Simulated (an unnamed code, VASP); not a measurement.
Ru: VASP beside the unnamed code

```
CELL_PARAMETERS angstrom
2.70600 0.00000 0.00000
1.35300 2.34346 0.00000
0.00000 0.00000 28.84600
ATOMIC_POSITIONS crystal
Ru 0.00000 0.00000 0.27877
Ru 0.66667 0.66667 0.35042
Ru 0.00000 0.00000 0.42518
Ru 0.66667 0.66667 0.50000
Ru 0.00000 0.00000 0.57482
Ru 0.66667 0.66667 0.64958
Ru 0.00000 0.00000 0.72123
```

Alike in both runs: functional PBE; k mesh 16 × 16 × 1; occupations gaussian, width 0.05 eV; no spin polarisation.

The unnamed code relaxed the structure, and its values are those at the end. VASP's run is a single point on that final structure, the one shown.

|  | VASP | unnamed code |
| --- | --- | --- |
| version | VASP 6.6.1 | unnamed code |
| potentials or method | VASP PAW PBE potentials, release 64 (Ru_pv) | scalar-relativistic, plane waves, PAW |
| plane-wave cutoff (eV) | 520 | 420 |
| valence electrons in the cell | 98 | 112 |

VASP gave:

- gap on the k mesh at the Fermi level (eV): none
- rms of the force components (eV/Å): 0.005

**Question.** Which values does the unnamed code return?

**Answer.** gap on the k mesh at the Fermi level (eV): none; rms of the force components (eV/Å): 0.000.

A gap of «none» marks a metal or a gap that the smearing closes. The functional is the same, so the differences come from potentials, cutoffs and numerics. VASP's potentials hold 98 valence electrons a cell and the unnamed code's 112, so a difference there can come from the potentials and not from the codes. The unnamed code's warnings: xc potential rough in thin density.

Time and hardware:

|  | VASP | unnamed code |
| --- | --- | --- |
| wall time | not given | 30 s |
| run on | 1 core | 4 threads |
| processor | Intel Xeon Platinum 8488C (Sapphire Rapids) | Arm Neoverse V2 |
| launch command | `mpirun -np 1 vasp_std > vasp.out` | `dft run input.yaml --threads 4 --pin off --max-ram 11264MiB --backend cpu --events-out ev --progress --plain --runs-dir out` |

Each time is that of a single run on a host shared with other jobs, which can slow it. The unnamed code's time covers its whole relaxation, of 4 steps. The unnamed code was a development build.
